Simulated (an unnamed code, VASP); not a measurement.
# SiO in VASP and in the unnamed code

INCAR

```
SYSTEM = SiO
PREC = Accurate
ENCUT = 600
EDIFF = 1E-6
ISMEAR = 0
SIGMA = 0.02
LREAL = .False.
LASPH = .True.
NELM = 80
ALGO = Normal
ISIF = 3
LWAVE = .False.
LCHARG = .False.
GGA = PE
IBRION = 2
NSW = 100
EDIFFG = -0.01
```

KPOINTS

```
Automatic mesh
0
Gamma
  6 12 8
  0 0 0
```

The input POSCAR:

```
SiO
1.0
    7.4853277506      0.0000000000      0.0000000000
    0.0000000000      2.9407964729      0.0000000000
    0.0000000000      0.0000000000      4.3414484133
Si O
4 4
Direct
    0.1188209352      0.2500000000      0.1032393969
    0.8811790648      0.7500000000      0.8967606031
    0.3811790648      0.7500000000      0.6032393969
    0.6188209352      0.2500000000      0.3967606031
    0.7721464847      0.2500000000      0.7051291393
    0.2278535153      0.7500000000      0.2948708607
    0.7278535153      0.7500000000      0.2051291393
    0.2721464847      0.2500000000      0.7948708607
```

Input for the unnamed code:

```yaml
crystal:
  lattice:
    - [7.4853277506, 0.0, 0.0]
    - [0.0, 2.9407964729, 0.0]
    - [0.0, 0.0, 4.3414484133]
  atoms:
    - { symbol: Si, position: [0.1188209352, 0.25, 0.1032393969] }
    - { symbol: Si, position: [0.8811790648, 0.75, 0.8967606031] }
    - { symbol: Si, position: [0.3811790648, 0.75, 0.6032393969] }
    - { symbol: Si, position: [0.6188209352, 0.25, 0.3967606031] }
    - { symbol: O, position: [0.7721464847, 0.25, 0.7051291393] }
    - { symbol: O, position: [0.2278535153, 0.75, 0.2948708607] }
    - { symbol: O, position: [0.7278535153, 0.75, 0.2051291393] }
    - { symbol: O, position: [0.2721464847, 0.25, 0.7948708607] }
basis:
  ecutwfc: 420
kpoints:
  mp_grid: { grid: [6, 12, 8] }
hamiltonian:
  xc: pbe
scf:
  occupations: { method: gaussian, width: 0.02 }
output:
  forces: true
  stress: true
  eigenvalues: true
relax:
  adjacent_minimum: "off"
  f_tol: 0.01
  max_steps: 80
  cell: { stress_tol: 0.05 }
```

Alike in both runs: task relaxation of cell and atoms; functional PBE; k mesh 6 × 12 × 8; occupations gaussian, width 0.02 eV; no spin polarisation.

|  | VASP | unnamed code |
| --- | --- | --- |
| version | VASP 6.6.1 | unnamed code |
| potentials or method | VASP PAW PBE potentials, release 64 (Si, O) | scalar-relativistic, plane waves, PAW |
| plane-wave cutoff (eV) | 600 | 420 |
| valence electrons in the cell | 40 | 40 |

|  | VASP | unnamed code | unnamed code less VASP |
| --- | --- | --- | --- |
| gap on the k mesh at the Fermi level, each at its own relaxed structure (eV) | 0.34 | 0.33 | -0.008 |
| relaxed volume (Å³/atom) | 11.91 | 11.94 | +0.021 |
| relaxed length of the cell vector where the two differ most in proportion (Å) | 4.336 | 4.341 | +0.0047 |

Run times:

- unnamed code: 53 s of wall time on 1 thread of an Intel Xeon 6975P-C (Granite Rapids), started by `dft run input.yaml --threads 1 --pin off --max-ram 2560MiB --backend cpu --events-out ev --progress --plain --runs-dir out`.

Each run was timed once on a host shared with other jobs, which can slow it. The unnamed code's time covers its whole relaxation, of 5 steps. The unnamed code was a development build.
